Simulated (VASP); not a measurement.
# Ta (Im-3m) in VASP: single point with PBEsol

Aim: the single point of Ta with PBEsol.

Program: VASP 6.6.1. These are calculated values, not measurements. Logs are shortened: lines on timing, memory, paths and dates and some standing lists are left out, and cuts for length are marked.

## 1. The cell of the first run

It takes space group Im-3m (No. 229, cubic). The conventional cell has a = 3.283 Å, b = 3.283 Å, c = 3.283 Å, α = 90.00°, β = 90.00°, γ = 90.00°. Within 3.7 Å of Ta (site symmetry m-3m) lie 14 Ta at 2.84 to 3.28 Å.

## 2. Single point, PBEsol

INCAR

```
ALGO     = Normal         # electronic algorithm
EDIFF    = 1E-6           # SCF threshold, eV
ENCUT    = 500            # plane-wave cutoff, eV
GGA      = PS             # functional
GGA_COMPAT= False        
ISIF     = 2              # what is computed and relaxed
ISMEAR   = -1             # smearing method
LASPH    = True           # aspherical terms in the spheres
LCHARG   = True           # write CHGCAR
LELF     = True           # ELF
LREAL    = False          # projectors in reciprocal space
LVHAR    = True         
LWAVE    = False          # write WAVECAR
NBANDS   = 12             # bands
NELM     = 120            # most SCF steps
PREC     = Accurate       # precision mode
SIGMA    = 0.1            # smearing width, eV
```

KPOINTS

```
k-points
0
Gamma
  9 9 9
```

POSCAR

```
Ta
1.0
   -1.6413337839      1.6413337839      1.6413337839
    1.6413337839     -1.6413337839      1.6413337839
    1.6413337839      1.6413337839     -1.6413337839
Ta
1
Direct
    0.0000000000      0.0000000000      0.0000000000
```

Potentials or basis: VASP PAW PBE potentials, release 64 (Ta_pv).

Command:

```console
cat potpaw_PBE.64/Ta_pv/POTCAR > POTCAR
mpirun -np 1 vasp_std > vasp.out
```

OUTCAR:

```text
EDIFF = 1E-6
   ENCUT = 500
   GGA = PS
   ISIF = 2
   ISMEAR = -1
   LASPH = True
   LREAL = False
   NELM = 120
   PREC = Accurate

 ion  position               nearest neighbor table
   1  0.000  0.000  0.000-

  LATTYP: Found a body centered cubic cell.
 ALAT       =     3.2826675678

  Lattice vectors:

 A1 = (  -1.6413337839,   1.6413337839,   1.6413337839)
 A2 = (   1.6413337839,  -1.6413337839,   1.6413337839)
 A3 = (   1.6413337839,   1.6413337839,  -1.6413337839)

Analysis of symmetry for initial positions (statically):
=====================================================================
 Subroutine PRICEL returns:
 Original cell was already a primitive cell.

 Routine SETGRP: Setting up the symmetry group for a
 body centered cubic supercell.

 Subroutine GETGRP returns: Found 48 space group operations
 (whereof 48 operations were pure point group operations)
 out of a pool of 48 trial point group operations.

The static configuration has the point symmetry O_h .

Analysis of symmetry for dynamics (positions and initial velocities):
=====================================================================
 Subroutine PRICEL returns:
 Original cell was already a primitive cell.

 Routine SETGRP: Setting up the symmetry group for a
 body centered cubic supercell.

 Subroutine GETGRP returns: Found 48 space group operations
 (whereof 48 operations were pure point group operations)
 out of a pool of 48 trial point group operations.

The dynamic configuration has the point symmetry O_h .

 Subroutine INISYM returns: Found 48 space group operations
 (whereof 48 operations are pure point group operations),
 and found     1 'primitive' translations

----------------------------------------------------------------------------------------

                                     Primitive cell

  volume of cell :      17.6869

  direct lattice vectors                    reciprocal lattice vectors
    -1.641333784  1.641333784  1.641333784     0.000000000  0.304630298  0.304630298
     1.641333784 -1.641333784  1.641333784     0.304630298  0.000000000  0.304630298
     1.641333784  1.641333784 -1.641333784     0.304630298  0.304630298  0.000000000

  length of vectors
     2.842873506  2.842873506  2.842873506     0.430812299  0.430812299  0.430812299

  position of ions in fractional coordinates (direct lattice)
     0.000000000  0.000000000  0.000000000

  ion indices of the primitive-cell ions
   primitive index   ion index
                 1           1

----------------------------------------------------------------------------------------

 KPOINTS: k-points

Automatic generation of k-mesh.
 Grid dimensions read from file:
 generate k-points for:    9    9    9

 Generating k-lattice:

  Cartesian coordinates                     Fractional coordinates (reciprocal lattice)
     0.000000000  0.033847811  0.033847811     0.111111111  0.000000000  0.000000000
     0.033847811  0.000000000  0.033847811     0.000000000  0.111111111  0.000000000
     0.033847811  0.033847811  0.000000000     0.000000000  0.000000000  0.111111111

  Length of vectors
     0.047868033  0.047868033  0.047868033

  Shift w.r.t. Gamma in fractional coordinates (k-lattice)
     0.000000000  0.000000000  0.000000000

 Subroutine IBZKPT returns following result:
 ===========================================

 Found     35 irreducible k-points:

 Following reciprocal coordinates:
            Coordinates               Weight
  0.000000  0.000000  0.000000      1.000000
  0.111111  0.000000  0.000000     12.000000
  0.222222  0.000000  0.000000     12.000000
  0.333333  0.000000  0.000000     12.000000
  0.444444  0.000000  0.000000     12.000000
  0.111111  0.111111  0.000000     24.000000
[... 16 lines left out ...]
 -0.333333  0.444444  0.111111     48.000000
 -0.444444 -0.444444  0.111111     24.000000
 [... further k-points ...]
   k-points           NKPTS =     35   k-points in BZ     NKDIM =     35   number of bands    NBANDS=     12
   number of dos      NEDOS =    301   number of ions     NIONS =      1
   total plane-waves  NPLWV =  13824
   dimension x,y,z NGX =    24 NGY =   24 NGZ =   24
   dimension x,y,z NGXF=    48 NGYF=   48 NGZF=   48
   ions per type =               1
   NGX,Y,Z   is equivalent  to a cutoff of  14.03, 14.03, 14.03 a.u.
   NGXF,Y,Z  is equivalent  to a cutoff of  28.07, 28.07, 28.07 a.u.
 SYSTEM =  unknown system
   PREC   = accura    normal or accurate (medium, high low for compatibility)
   ISTART =      0    job   : 0-new  1-cont  2-samecut
   ICHARG =      2    charge: 1-file 2-atom 10-const
   ISPIN  =      1    spin polarized calculation?
   LNONCOLLINEAR =      F non collinear calculations
   LSORBIT =      F    spin-orbit coupling
   LASPH  =      T    aspherical Exc in radial PAW
   ENCUT  =  500.0 eV  36.75 Ry    6.06 a.u.   5.18  5.18  5.18*2*pi/ulx,y,z
   NELM   =    120;   NELMIN=  2; NELMDL= -5     # of ELM steps
   EDIFF  = 0.1E-05   stopping-criterion for ELM
   LREAL  =      F    real-space projection
   EDIFFG = 0.1E-04   stopping-criterion for IOM
   NSW    =      0    number of steps for IOM
   IBRION =     -1    ionic relax: 0-MD 1-quasi-New 2-CG
   NFREE  =      0    steps in history (QN), initial steepest desc. (CG)
   ISIF   =      2    stress and relaxation
   ISYM   =      2    0-nonsym 1-usesym 2-fastsym
   POTIM  = 0.5000    time-step for ionic-motion
   TEBEG  =    0.0;   TEEND  =   0.0 temperature during run
   PSTRESS=    0.0 pullay stress
   NELECT =      11.0000    total number of electrons
   NUPDOWN=      -1.0000    fix difference up-down
   EMIN   =  10.00;   EMAX   =-10.00  energy-range for DOS
   EFERMI =   0.00;   METHOD = LEGACY
   ISMEAR =    -1;   SIGMA  =   0.10  broadening in eV -4-tet -1-fermi 0-gaus
   EFERMI_NEDOS =   21; number of points for ismear=-14 and -15
   IALGO  =     38    algorithm
   IMIX   =      4    mixing-type and parameters
     AMIX     =   0.40;   BMIX     =  1.00
     AMIX_MAG =   1.60;   BMIX_MAG =  1.00
  volume/ion in A,a.u.               =      17.69       119.36
  Fermi-wavevector in a.u.,A,eV,Ry     =   1.397405  2.640712 26.568634  1.952739
  Thomas-Fermi vector in A             =   2.520664
   LORBIT       =      0    0 simple, 1 ext, 2 COOP (PROOUT), +10 PAW based schemes
   GGA     = PS    functional components
   LHFCALC =     F    Hartree Fock is set to
   AEXX    =    0.0000 exact exchange contribution
   IVDW    =     0    specifies the selected vdW correction
   LEPSILON=     F    determine dielectric tensor
   LRPA    =     F    only Hartree local field effects (RPA)
 non-spin polarized calculation
  energy-cutoff  :      500.00
  volume of cell :       17.69
 maximum number of plane-waves:       462
 NGX is ok and might be reduce to    24

 number of electron      11.0000002 magnetization

 Free energy of the ion-electron system (eV)
  ---------------------------------------------------
  ext. energy  EPLUGINS =         0.00000000
  ---------------------------------------------------
  free energy    TOTEN  =       -12.56142941 eV

  energy without entropy =      -12.51042508  energy(sigma->0) =      -12.53592725

 E-fermi :   5.5231     XC(G=0): -12.8210

 val. band max:        5.4905450844   @ k =   0.1111   0.1111   0.0000
 cond. band min:       5.5446421572   @ k =  -0.2222   0.2222   0.1111
 fundamental gap:      0.0540970728
 Fermi energy:         5.5231497163

 k-point     1 :       0.0000    0.0000    0.0000
  band No.  band energies     occupation
      1     -27.4777      2.00000
      2     -27.4777      2.00000
      3     -27.4777      2.00000
      4      -2.5312      2.00000
      5       6.1909      0.00252
      6       6.1909      0.00252
      7       6.1909      0.00252
      8       9.5260      0.00000
      9       9.5260      0.00000
     10      20.5940      0.00000
     11      20.5940      0.00000
     12      20.5940      0.00000

 k-point     2 :       0.1111    0.0000    0.0000
  band No.  band energies     occupation
      1     -27.6370      2.00000
      2     -27.5266      2.00000
      3     -27.4787      2.00000
      4      -1.9782      2.00000
      5       5.8419      0.07926
      6       6.0556      0.00969
      7       6.7425      0.00001
      8       9.0502      0.00000
      9       9.5336      0.00000
     10      20.2045      0.00000
     11      21.0528      0.00000
     12      21.5612      0.00000

 k-point     3 :       0.2222    0.0000    0.0000
  band No.  band energies     occupation
      1     -28.0238      2.00000
      2     -27.6483      2.00000
      3     -27.4811      2.00000
      4      -0.5834      2.00000
      5       5.0737      1.97790
      6       5.4901      1.16390
      7       8.3271      0.00000
      8       8.8490      0.00000
      9       9.6531      0.00000
     10      20.2006      0.00000
     11      21.1668      0.00000
     12      23.0241      0.00000
[... 286 lines left out ...]
 k-point    23 :      -0.3333    0.4444    0.1111
  band No.  band energies     occupation
      1     -28.5112      2.00000
      2     -28.0103      2.00000
      3     -27.6803      2.00000
      4       2.1773      2.00000
      5       4.1577      2.00000
      6       5.2908      1.82166
      7       8.1202      0.00000
      8      10.5202      0.00000
      9      12.7187      0.00000
     10      18.1720      0.00000
     11      20.2204      0.00000
     12      21.7480      0.00000

 k-point    24 :      -0.4444   -0.4444    0.1111
  band No.  band energies     occupation
      1     -28.6034      2.00000
      2     -28.0748      2.00000
      3     -27.6794      2.00000
      4       2.2210      2.00000
      5       4.6784      1.99957
      6       4.8393      1.99786
      7       8.1203      0.00000
      8      11.5195      0.00000
      9      14.5397      0.00000
     10      16.4249      0.00000
     11      20.2145      0.00000
     12      20.3121      0.00000

 [... further k-points ...]

------------------------ aborting loop because EDIFF is reached ----------------------------------------

  FORCE on cell =-STRESS in cart. coord.  units (eV):
  Direction    XX          YY          ZZ          XY          YZ          ZX
  --------------------------------------------------------------------------------------
  -------------------------------------------------------------------------------------
  Total        0.0212688      0.0212688      0.0212688      0.0000000      0.0000000      0.0000000
  in kB        1.9266457      1.9266457      1.9266457      0.0000000      0.0000000      0.0000000
  external PRESSURE =       1.9266457 kB  Pullay stress =       0.0000000 kB

 VOLUME and BASIS-vectors are now :
 -----------------------------------------------------------------------------
  energy-cutoff  :      500.00
  volume of cell :       17.69
      direct lattice vectors                 reciprocal lattice vectors
    -1.641333784  1.641333784  1.641333784     0.000000000  0.304630298  0.304630298
     1.641333784 -1.641333784  1.641333784     0.304630298  0.000000000  0.304630298
     1.641333784  1.641333784 -1.641333784     0.304630298  0.304630298  0.000000000

 POSITION                                       TOTAL-FORCE (eV/Angst)
 -----------------------------------------------------------------------------------
      0.00000      0.00000      0.00000         0.000000     -0.000000     -0.000000
 -----------------------------------------------------------------------------------
    total drift:                                0.000000      0.000000      0.000000

  FREE ENERGIE OF THE ION-ELECTRON SYSTEM (eV)
  ---------------------------------------------------
  free  energy   TOTEN  =       -12.5614294103 eV

  energy  without entropy=      -12.5104250828  energy(sigma->0) =      -12.53592725
```

It took 6.6 s on 1 thread of Intel Xeon 8481C, shared host; peak memory 0.14 GiB.

Results:

- Free energy: -12.5614 eV
- Pressure: 0.2 GPa
- Band gap on the k mesh: zero (an odd number of electrons rules out a gap without spin polarisation)

Levels at points of the mesh, in eV from the Fermi level:
```csv
k point,band 1,band 2,band 3,band 4,band 5,band 6,band 7,band 8,band 9,band 10
"(0.00, 0.00, 0.00)",-33.00,-33.00,-33.00,-8.05,0.67,0.67,0.67,4.00,4.00,15.07
```

Caveat: the PAW data sets were made with another functional, which shifts forces and pressure a little; spin-orbit coupling is left out, which moves the levels of the heavy elements.

The gap in the log of VASP goes by the Fermi energy; the results here count the filled bands.